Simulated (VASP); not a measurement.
Wanted: the native input for a VASP 6.6.1 run.

```yaml
Task: single point
Functional: PBE
Potentials_or_basis: VASP PAW PBE potentials, release 64 (Pt, Rb_sv, Be)
Cutoff: 520 eV
k_mesh: 7 × 7 × 7
Occupations: fermi-dirac, width 0.1 eV
Spin: no spin polarisation
Dipole_correction: no
k_mesh_for_the_DOS: 11 × 11 × 11
Occupations_for_the_DOS: tetrahedron
Further_INCAR_settings: ALGO = Normal; EDIFF = 1e-07
```

Crystal: Rb2Be6Pt.

```xyz
9
Lattice="0.0000 4.0259 4.0259 4.0259 0.0000 4.0259 4.0259 4.0259 0.0000" Properties=species:S:1:pos:R:3 pbc="T T T"
Pt    0.0000    0.0000    0.0000
Rb    2.0129    2.0129    2.0129
Rb    6.0388    6.0388    6.0388
Be    2.0129    4.0259    4.0259
Be    4.0259    2.0129    4.0259
Be    6.0388    4.0259    4.0259
Be    4.0259    6.0388    4.0259
Be    4.0259    4.0259    2.0129
Be    4.0259    4.0259    6.0388
```

One way to write it, as run:

POSCAR

```
Rb2Be6Pt
1.0
    0.0000000000      4.0258780000      4.0258780000
    4.0258780000      0.0000000000      4.0258780000
    4.0258780000      4.0258780000      0.0000000000
Pt Rb Be
1 2 6
Direct
    0.0000000000      0.0000000000      0.0000000000
    0.2500000000      0.2500000000      0.2500000000
    0.7500000000      0.7500000000      0.7500000000
    0.7500000000      0.2500000000      0.2500000000
    0.2500000000      0.7500000000      0.2500000000
    0.2500000000      0.7500000000      0.7500000000
    0.7500000000      0.2500000000      0.7500000000
    0.2500000000      0.2500000000      0.7500000000
    0.7500000000      0.7500000000      0.2500000000
```

INCAR.step1

```
SYSTEM = Rb2Be6Pt
ALGO     = Normal         ! electronic algorithm
EDIFF    = 1E-7           ! SCF threshold, eV
ENCUT    = 520            ! plane-wave cutoff, eV
GGA      = PE             ! functional
ISIF     = 2              ! what is computed and relaxed
ISMEAR   = -1             ! smearing method
LASPH    = .TRUE.         ! aspherical terms in the spheres
LCHARG   = .TRUE.         ! write CHGCAR
LMAXMIX  = 4              ! l up to which the mixer works
LREAL    = .FALSE.        ! projectors in reciprocal space
LWAVE    = .FALSE.        ! write WAVECAR
NBANDS   = 30             ! bands
NELM     = 100            ! most SCF steps
PREC     = Accurate       ! precision mode
SIGMA    = 0.1            ! smearing width, eV
```

KPOINTS.step1

```
k-points
0
G
  7 7 7
  0 0 0
```

INCAR.step2

```
SYSTEM = Rb2Be6Pt
ALGO     = Normal         ! electronic algorithm
EDIFF    = 1E-7           ! SCF threshold, eV
ENCUT    = 520            ! plane-wave cutoff, eV
GGA      = PE             ! functional
ICHARG   = 11             ! starting density
ISIF     = 2              ! what is computed and relaxed
ISMEAR   = -5             ! smearing method
LASPH    = .TRUE.         ! aspherical terms in the spheres
LCHARG   = .FALSE.        ! write CHGCAR
LMAXMIX  = 4              ! l up to which the mixer works
LORBIT   = 11             ! projections on sites
LREAL    = .FALSE.        ! projectors in reciprocal space
LWAVE    = .FALSE.        ! write WAVECAR
NEDOS    = 2001           ! points of the DOS
NELM     = 100            ! most SCF steps
PREC     = Accurate       ! precision mode
SIGMA    = 0.1            ! smearing width, eV
```

KPOINTS.step2

```
k-points
0
G
  11 11 11
  0 0 0
```

Potentials or basis: VASP PAW PBE potentials, release 64 (Pt, Rb_sv, Be).

Command:

```sh
$ cat potpaw_PBE.64/Pt/POTCAR potpaw_PBE.64/Rb_sv/POTCAR potpaw_PBE.64/Be/POTCAR > POTCAR
$ cp INCAR.step1 INCAR
$ cp KPOINTS.step1 KPOINTS
$ mpirun -np 1 vasp_std > vasp.out
$ cp INCAR.step2 INCAR
$ cp KPOINTS.step2 KPOINTS
$ mpirun -np 1 vasp_std > vasp.out
```

It gave:

```yaml
Valence_electrons_inside_the_program's_atomic_spheres: Pt 10.47; Rb 7.46; Be 1.02
```

Wall time 3.6 min on 1 thread of Intel(R) Xeon(R) Platinum 8259CL CPU @ 2.50GHz (Skylake/Cascade Lake) (shared host), peak memory 0.37 GiB.
